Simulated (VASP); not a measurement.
A run of VASP 6.6.1:

INCAR

```
ALGO = Normal
EDIFF = 1E-6
ENCUT = 500
GGA_COMPAT = False
ISIF = 2
ISMEAR = 0
ISPIN = 2
LASPH = True
LCHARG = False
LDAU = True
LDAUJ = 0 0
LDAUL = 3 -1
LDAUPRINT = 1
LDAUTYPE = 2
LDAUU = 6 0
LMAXMIX = 6
LORBIT = 11
LREAL = False
LWAVE = False
MAGMOM = 3 0 0
NBANDS = 26
NELM = 200
NUPDOWN = 3.0
PREC = Accurate
SIGMA = 0.05
```

Contents of KPOINTS:

```
k-points
0
Gamma
  5 5 5
```

POSCAR

```
CmSe2
1.0
    0.0000000000      3.4046647951      3.4046647951
    3.4046647951      0.0000000000      3.4046647951
    3.4046647951      3.4046647951      0.0000000000
Cm Se
1 2
Direct
    0.0000000000      0.0000000000      0.0000000000
    0.2500000000      0.2500000000      0.2500000000
    0.7500000000      0.7500000000      0.7500000000
```

Potentials or basis: VASP PAW LDA potentials, release 64 (Cm, Se).

Run with:

```sh
$ cat potpaw_LDA.64/Cm/POTCAR potpaw_LDA.64/Se/POTCAR > POTCAR
$ mpirun -np 1 vasp_std > vasp.out
```

Hardware: 1 thread of Intel Xeon 8259CL, with other jobs on the host.

**Question.** How long does it take, and how much memory?

**Answer.** Wall time 2.7 min on 1 thread of Intel Xeon 8259CL (shared host), peak memory 0.22 GiB. Counts: scf iterations 29, k points 10.
